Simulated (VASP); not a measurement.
Wanted: the native input for a VASP 6.6.1 run.

| Item | Value |
| --- | --- |
| Task | single point |
| Functional | r2SCAN |
| Potentials or basis | VASP PAW PBE potentials, release 64 (B, N) |
| Cutoff | 520 eV |
| k mesh | 12 × 12 × 12 |
| Occupations | gaussian, width 0.1 eV |
| Spin | no spin polarisation |
| Dipole correction | no |
| Further INCAR settings | ALGO = Normal; EDIFF = 1e-06; NBANDS = 11 |

Crystal: BN.

```
CELL_PARAMETERS angstrom
1.17901 0.68070 3.75536
-1.17901 0.68070 3.75536
0.00000 -1.36140 3.75536
ATOMIC_POSITIONS crystal
B 0.00000 0.00000 0.00000
N 0.50000 0.50000 0.50000
```

One way to write it, as run:

POSCAR

```
BN
1.0
    1.1790095309      0.6807014700      3.7553636911
   -1.1790095309      0.6807014700      3.7553636911
    0.0000000000     -1.3614029401      3.7553636911
B N
1 1
Direct
    0.0000000000      0.0000000000      0.0000000000
    0.5000000000      0.5000000000      0.5000000000
```

INCAR.step1

```
  PREC = Accurate
  ENCUT = 520
  ISMEAR = 0
  SIGMA = 0.1
  LREAL = F
  LASPH = T
  NELM = 60
  NBANDS = 11
  GGA = PE
  ALGO = Normal
  EDIFF = 1E-4
  LWAVE = T
  LCHARG = F
```

INCAR.step2

```
  PREC = Accurate
  ENCUT = 520
  EDIFF = 1E-6
  ISMEAR = 0
  SIGMA = 0.1
  LREAL = F
  LASPH = T
  NELM = 60
  ALGO = Normal
  ISIF = 2
  LWAVE = F
  LCHARG = F
  METAGGA = R2SCAN
  LMIXTAU = T
  NBANDS = 11
  ISTART = 1
```

KPOINTS

```
Automatic mesh
0
Gamma
  12 12 12
```

Potentials or basis: VASP PAW PBE potentials, release 64 (B, N).

Launch:

```bash
$ cat potpaw_PBE.64/B/POTCAR potpaw_PBE.64/N/POTCAR > POTCAR
$ cp INCAR.step1 INCAR
$ mpirun -np 1 vasp_std > vasp.out
$ cp INCAR.step2 INCAR
$ mpirun -np 1 vasp_std > vasp.out
```

Results of the run:

The pressure is -32.8 GPa and the band gap on the k mesh is zero (bands 4 and 5 overlap by 4.19 eV).

Caveat: the cell stands under tension; the PAW data sets were made with another functional, which shifts forces and pressure a little.

It took 2.1 min on 1 thread of Intel(R) Xeon(R) 6975P-C (Granite Rapids), on a shared host, peak memory 0.18 GiB.
